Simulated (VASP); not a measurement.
Wanted: the native input for a VASP 6.6.1 run.

| Quantity | Value |
| --- | --- |
| Task | relaxation of cell and atoms |
| Functional | PBEsol |
| Potentials or basis | VASP PAW PBE potentials, release 64 (Au) |
| Cutoff | 500 eV |
| k mesh | 18 × 18 × 18 |
| Occupations | gaussian, width 0.1 eV |
| Spin | no spin polarisation |
| Dipole correction | no |
| Further INCAR settings | ALGO = Normal; EDIFF = 1e-07; IBRION = 2; EDIFFG = -0.002; NSW = 100; ISIF = 3 |

The structure of Au lies in POSCAR:

```
Au
1.0
   -1.6198059006      1.6198059006      1.6198059006
    1.6198059006     -1.6198059006      1.6198059006
    1.6198059006      1.6198059006     -1.6198059006
Au
1
Direct
    0.0000000000      0.0000000000      0.0000000000
```

This isn't the form of Au at room conditions, which is fcc.

The input as run:

INCAR

```
ALGO = Normal ; EDIFF = 1E-7
EDIFFG = -0.002 ; ENCUT = 500
GGA = PS ; GGA_COMPAT = F
IBRION = 2 ; ISIF = 3
ISMEAR = 0 ; LASPH = T
LCHARG = F ; LREAL = F
LWAVE = F ; NELM = 120
NELMIN = 4 ; NSW = 100
PREC = Accurate ; SIGMA = 0.1
```

KPOINTS

```
k-points
0
Gamma
  18 18 18
```

Potentials or basis: VASP PAW PBE potentials, release 64 (Au).

Launch:

```sh
$ cat potpaw_PBE.64/Au/POTCAR > POTCAR
$ mpirun -np 1 vasp_std > vasp.out
```

Results of the run:

```
Relaxed volume                        : 17.01 Å³/atom
Relaxed cell                          : a = 2.806 Å, b = 2.806 Å, c = 2.806 Å, α = 109.47°, β = 109.47°, γ = 109.47°
Space group after relaxing (to 0.1 Å) : Im-3m (No. 229)
Energy gained by relaxing             : 0.0 meV/atom
Ionic steps                           : 3
Pressure after relaxing               : 0.0 GPa
Band gap on the k mesh                : zero (an odd number of electrons rules out a gap without spin polarisation)
```

Caveat: the PAW data sets were made with another functional, which shifts forces and pressure a little; spin-orbit coupling is left out, which moves the levels of the heavy elements.

Wall time 37 s on 1 thread of Intel(R) Xeon(R) Processor (Emerald Rapids), on a shared host, peak memory 0.16 GiB.
